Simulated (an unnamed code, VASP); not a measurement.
**Co: VASP beside the unnamed code**

```xyz
2
Lattice="2.4271 0.0000 0.0000 -1.2136 2.1020 0.0000 0.0000 0.0000 3.9126" Properties=species:S:1:pos:R:3 pbc="T T T"
Co    0.0000    1.4013    0.9782
Co    1.2136    0.7007    2.9345
```

Alike in both runs: task single point; functional r2SCAN; k mesh 15 × 15 × 8; occupations gaussian, width 0.01 eV; no spin polarisation.

```csv
,VASP,unnamed code
version,VASP 6.6.1,unnamed code
potentials or method,"VASP PAW PBE potentials, release 64 (Co)","plane waves (500 eV) with PAW, scalar-relativistic"
plane-wave cutoff (eV),520,500
valence electrons in the cell,18,34
```

|  | VASP | unnamed code | unnamed code less VASP |
| --- | --- | --- | --- |
| pressure (GPa) | -0.8 | -1.1 | -0.21 |
| traceless stress, the component that is largest in VASP (GPa) | -0.23 | -0.18 | +0.053 |

VASP's potentials were made for PBE, not for r2SCAN. With one functional, cell and mesh, what is left measures potentials, basis and numerics. VASP's potentials hold 18 valence electrons a cell and the unnamed code's 34, so a difference there can come from the potentials and not from the codes.

How long it took:

|  | VASP | unnamed code |
| --- | --- | --- |
| wall time | not given | 2.1 s |
| run on | 1 core | 2 threads |
| processor | Intel Xeon Platinum 8259CL (Skylake/Cascade Lake) | AMD EPYC 9R14 (Zen 4) |
| launch command | `mpirun -np 1 vasp_std > vasp.out` | `dft run input.yaml --threads 2 --pin off --max-ram 5120MiB --backend cpu --events-out ev --progress --plain --runs-dir out` |

Each run was timed once on a shared host, so it is rough. A time includes anything else that the run computed. The unnamed code was a development build. These times show the scale of the cost.
